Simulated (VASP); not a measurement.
Set up this calculation in VASP 6.6.1, as the native input.

| Quantity | Value |
| --- | --- |
| Task | single point |
| Functional | PBE |
| Potentials or basis | VASP PAW PBE potentials, release 64 (Nb_sv, Si, O) |
| Cutoff | 520 eV |
| k mesh | 10 × 6 × 4 |
| Occupations | gaussian, width 0.1 eV |
| Spin | no spin polarisation |
| Dipole correction | no |
| Further INCAR settings | ALGO = Normal; EDIFF = 1e-07; NBANDS = 65 |

The structure of Nb3Si2O lies in POSCAR:

```
Nb3Si2O
1.0
    3.4309650105      0.0000000000      0.0000000000
    0.0000000000      6.8727843942      0.0000000000
    0.0000000000      0.0000000000      7.5316133302
Nb Si O
6 4 2
Direct
    0.5000000000      0.2247002685      0.4494997414
    0.0000000000      0.4229531275      0.1522518514
    0.5000000000      0.7752997315      0.9494997414
    0.0000000000      0.1143570181      0.8179350748
    0.0000000000      0.5770468725      0.6522518514
    0.0000000000      0.8856429819      0.3179350748
    0.5000000000      0.3973320961      0.8821325120
    0.5000000000      0.1191412039      0.1105248836
    0.5000000000      0.8808587961      0.6105248836
    0.5000000000      0.6026679039      0.3821325120
    0.0000000000      0.2814198970      0.5888819484
    0.0000000000      0.7185801030      0.0888819484
```

The input as run:

INCAR

```
SYSTEM = Nb3Si2O
  ALGO = Normal
  EDIFF = 1E-7
  ENCUT = 520
  GGA = PE
  ISIF = 2
  ISMEAR = 0
  KPAR = 2
  LASPH = .True.
  LCHARG = .False.
  LREAL = .False.
  LWAVE = .False.
  NBANDS = 65
  NELM = 100
  PREC = Accurate
  SIGMA = 0.1
```

KPOINTS

```
k-points
0
Gamma
  10 6 4
  0 0 0
```

Potentials or basis: VASP PAW PBE potentials, release 64 (Nb_sv, Si, O).

The run is started by

```console
$ cat potpaw_PBE.64/Nb_sv/POTCAR potpaw_PBE.64/Si/POTCAR potpaw_PBE.64/O/POTCAR > POTCAR
$ mpirun -np 2 vasp_std > vasp.out
```

Results of the run:

```json
{
  "Pressure": "-0.3 GPa",
  "Largest force": "0.008 eV/Å",
  "Band gap on the k mesh": "zero (bands 53 and 54 overlap by 0.75 eV)"
}
```

Wall time 9.5 min on 2 MPI ranks on Intel(R) Xeon(R) Platinum 8488C (Sapphire Rapids) (shared host), peak memory 0.68 GiB a rank.
